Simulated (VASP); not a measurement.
Here is a VASP 6.6.1 calculation.

The input INCAR:

```
SYSTEM = BiPt3
PREC = Accurate ; ENCUT = 520
EDIFF = 1E-7 ; ISMEAR = 1
SIGMA = 0.05 ; LREAL = .FALSE.
LASPH = .TRUE. ; NELM = 100
ALGO = Normal ; ISIF = 2
LWAVE = .FALSE. ; LCHARG = .FALSE.
GGA = PE ; IVDW = 13
NBANDS = 30
```

KPOINTS

```
Automatic mesh
0
G
  4 4 4
  0 0 0
```

File POSCAR:

```
BiPt3
1.0
    4.2603169515      0.0263738104     -0.0336458903
    0.0263738104      4.1977530245     -0.0182202663
   -0.0336458903     -0.0182202663      4.1653592141
Bi Pt
1 3
Direct
    0.9300000000      0.9932400000      0.9601700000
    0.0006700000      0.4843600000      0.5018600000
    0.5310400000      0.0087000000      0.5046500000
    0.5212500000      0.5225600000      0.0232200000
```

Potentials or basis: VASP PAW PBE potentials, release 64 (Bi_d, Pt).

Launch:

```sh
$ cat potpaw_PBE.64/Bi_d/POTCAR potpaw_PBE.64/Pt/POTCAR > POTCAR
$ mpirun -np 1 vasp_std > vasp.out
```

Question: Predict the pressure.

Answer: -1.0 GPa.

Question: What does it give for the largest force?

Answer: 3.075 eV/Å.

Question: What does it give for the dispersion energy per atom?

Answer: -0.689 eV.

Stress tensor (GPa, compression positive):
```
-1.10  2.05  4.01
 2.05 -2.54 -0.72
 4.01 -0.72  0.51
```

Caveat: the k points lie up to 0.38 Å⁻¹ apart; pairwise dispersion overbinds metals, which lowers pressure and volume; forces of over 1 eV/Å act on the atoms, so gaps and moduli don't describe the material at rest.

Timing: the PBE+D4 single point behind this (4 atoms in its input) took 22 s of wall time on one MPI rank of Intel Xeon 6975P-C (Granite Rapids). The host was shared with other jobs.
